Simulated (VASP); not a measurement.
A run of VASP 6.6.1 is set up as follows.

The input INCAR:

```
SYSTEM = AcSi2
PREC = Accurate ; ENCUT = 520
EDIFF = 1E-6 ; ISMEAR = 0
SIGMA = 0.05 ; LREAL = .FALSE.
LASPH = .TRUE. ; NELM = 100
ALGO = Fast ; ISIF = 2
LWAVE = .FALSE. ; LCHARG = .FALSE.
GGA = PS ; NBANDS = 16
```

The input KPOINTS:

```
Automatic mesh
0
G
  6 6 4
  0 0 0
```

POSCAR

```
AcSi2
1.0
    4.3818021535      0.0000000000      0.0000000000
   -2.1909010768      3.7947519793      0.0000000000
    0.0000000000      0.0000000000      4.7444491403
Ac Si
1 2
Direct
    0.0000000000      0.0000000000      0.0000000000
    0.3333333333      0.6666666667      0.5000000000
    0.6666666667      0.3333333333      0.5000000000
```

Potentials or basis: VASP PAW PBE potentials, release 64 (Ac, Si).

Command:

```bash
$ cat potpaw_PBE.64/Ac/POTCAR potpaw_PBE.64/Si/POTCAR > POTCAR
$ mpirun -np 1 vasp_std > vasp.out
```

Estimate the pressure.

-8.0 GPa.

Estimate the band gap on the k mesh.

zero (an odd number of electrons rules out a gap without spin polarisation).

Stress tensor (GPa, compression positive):
```
-7.84  0.00  0.00
 0.00 -7.84  0.00
 0.00  0.00 -8.30
```

Caveat: the cell stands under tension; the PAW data sets were made with another functional, which shifts forces and pressure a little; spin-orbit coupling is left out, which moves the levels of the heavy elements; an odd number of electrons without spin polarisation forces a metal; a magnetic or distorted state may lie lower.

Timing: the PBEsol single point behind this (3 atoms in its input) took 23 s on one MPI rank of Intel Xeon 6975P-C (Granite Rapids). The host was shared, so the time is rough.
